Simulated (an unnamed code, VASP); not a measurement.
One calculation of SnSe, two programs

Contents of INCAR:

```
PREC = Accurate
ENCUT = 600
EDIFF = 1E-6
ISMEAR = -1
SIGMA = 0.1
LREAL = False
LASPH = True
NELM = 60
ALGO = Normal
ISIF = 3
LWAVE = False
LCHARG = False
GGA = PE
IBRION = 2
NSW = 60
EDIFFG = -0.005
```

KPOINTS

```
Automatic mesh
0
Gamma
  14 14 14
```

File POSCAR:

```
SnSe
1.0
    3.0546685047      0.0000000000      0.0000000000
    0.0000000000      3.0546685047      0.0000000000
    0.0000000000      0.0000000000      3.0546685047
Sn Se
1 1
Direct
    0.0000000000      0.0000000000      0.0000000000
    0.5000000000      0.5000000000      0.5000000000
```

Input for the unnamed code:

```yaml
crystal:
  lattice:
    - [3.0546685047, 0.0, 0.0]
    - [0.0, 3.0546685047, 0.0]
    - [0.0, 0.0, 3.0546685047]
  atoms:
    - { symbol: Sn, position: [0.0, 0.0, 0.0] }
    - { symbol: Se, position: [0.5, 0.5, 0.5] }
kpoints:
  mp_grid: { grid: [14, 14, 14] }
scf:
  occupations: { method: fermi_dirac, width: 0.1 }
hamiltonian:
  xc: pbe
  pseudopotentials: { kind: paw }
output:
  forces: true
  stress: true
relax:
  f_tol: 0.005
  max_steps: 40
  cell: {}
```

Alike in both runs: task relaxation of cell and atoms; functional PBE; k mesh 14 × 14 × 14; occupations fermi-dirac, width 0.1 eV; no spin polarisation.

```csv
,VASP,unnamed code
version,VASP 6.6.1,unnamed code
potentials or method,"VASP PAW PBE potentials, release 64 (Sn_d, Se)","PAW with the unnamed code's default frozen-core files, scalar-relativistic"
plane-wave cutoff (eV),600,420
valence electrons in the cell,20,30
```

|  | VASP | unnamed code | unnamed code less VASP |
| --- | --- | --- | --- |
| relaxed volume (Å³/atom) | 24.92 | 24.92 | -0.002 |
| relaxed cell length with the largest relative difference (Å) | 3.680 | 3.680 | -0.0001 |

VASP's potentials hold 20 valence electrons a cell and the unnamed code's 30, so a difference there can come from the potentials and not from the codes.

Noted on VASP's run: the volume moved by over 15 %.

Time and hardware:

- unnamed code: 60 s of wall time on 1 thread of an Arm Neoverse V1, started by `dft run input.yaml --threads 1 --pin off --max-ram 2048MiB --backend cpu --events-out ev --progress --plain --runs-dir out`.

Each run was timed once on a shared host, so it is rough. The unnamed code's time covers its whole relaxation, of 11 steps. The unnamed code was a development build.
